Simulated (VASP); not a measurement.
Runs of VASP 6.6.1 on Si. The structure is that of space group Fd-3m (No. 227), or close to it. The cells are those of the table. 

```csv
task,cell,k mesh,smearing,gap on the mesh (eV),pressure (GPa)
single point,"a = 3.847 Å, angles 60.0°, 2 atoms",6 × 6 × 6,gaussian 0.1 eV,0.59,(a)
single point,"a = 3.842 Å, angles 60.0°, 2 atoms",12 × 12 × 12,gaussian 0.02 eV,0.46,0.1
relaxation of cell and atoms,"relaxed from a = 3.842 Å, angles 60.0°, 2 atoms",12 × 12 × 12,gaussian 0.02 eV,0.46,0.0
single point,"a = 3.842 Å, angles 60.0°, 2 atoms",10 × 10 × 10,gaussian 0.02 eV,0.47,0.1
```

Alike in all rows: level PBEsol; potentials or basis VASP PAW PBE potentials, release 64 (Si); no spin polarisation; cutoff (eV) 500.

Task: Fill in the values left out.

Result: (a) -0.1.

Caveats: the PAW data sets were made with another functional, which shifts forces and pressure a little.

A k mesh can miss the band edges.

Wall time of the runs with 2 atoms in the input: PBEsol single point (3 runs), 6.4 to 20 s each; PBEsol cell relaxation, 29 s. They ran on one MPI rank of Intel Xeon Platinum 8259CL (Skylake/Cascade Lake). This isn't a like-for-like benchmark. The hosts were shared with other jobs, which can slow a run.
